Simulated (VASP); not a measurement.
Set up this calculation in VASP 6.6.1, as the native input.

```
Task                   : relaxation of shape and atoms at fixed volume
Functional             : PBE
Potentials or basis    : VASP PAW PBE potentials, release 64 (Ac, Cu, Ge_d)
Cutoff                 : 600 eV
k mesh                 : 8 × 8 × 8
Occupations            : gaussian, width 0.05 eV
Spin                   : no spin polarisation
Dipole correction      : no
Further INCAR settings : ALGO = Normal; EDIFF = 1e-06; IBRION = 2; EDIFFG = -0.01; NSW = 60; ISIF = 4
```

The structure of AcCu2Ge2 lies in POSCAR:

```
AcCu2Ge2
1.0
   -2.1766412823      2.1766412823      5.1468403604
    2.1766412823     -2.1766412823      5.1468403604
    2.1766412823      2.1766412823     -5.1468403604
Ac Cu Ge
1 2 2
Direct
    0.0000000000      0.0000000000      0.0000000000
    0.7500000000      0.2500000000      0.5000000000
    0.2500000000      0.7500000000      0.5000000000
    0.3707458924      0.3707458924      0.0000000000
    0.6292541076      0.6292541076      0.0000000000
```

The input as run:

INCAR

```
PREC = Accurate
ENCUT = 600
EDIFF = 1E-6
ISMEAR = 0
SIGMA = 0.05
LREAL = F
LASPH = T
NELM = 60
ALGO = Normal
ISIF = 4
LWAVE = F
LCHARG = F
GGA = PE
IBRION = 2
NSW = 60
EDIFFG = -0.01
```

KPOINTS

```
regular mesh
0
Gamma
  8 8 8
```

Potentials or basis: VASP PAW PBE potentials, release 64 (Ac, Cu, Ge_d).

Launch:

```console
$ cat potpaw_PBE.64/Ac/POTCAR potpaw_PBE.64/Cu/POTCAR potpaw_PBE.64/Ge_d/POTCAR > POTCAR
$ mpirun -np 1 vasp_std > vasp.out
```

It gave:

```json
{
 "Energy gained by relaxing": "0.1 meV/atom",
 "Ionic steps": "3",
 "Pressure after relaxing": "0.2 GPa",
 "Largest force after relaxing": "0.003 eV/Å",
 "Band gap on the k mesh": "zero (an odd number of electrons rules out a gap without spin polarisation)"
}
```

Caveat: spin-orbit coupling is left out, which moves the levels of the heavy elements.

It took 16 min on 1 thread of Intel(R) Xeon(R) Platinum 8259CL CPU @ 2.50GHz (Skylake/Cascade Lake), with other jobs on the host, peak memory 0.54 GiB.
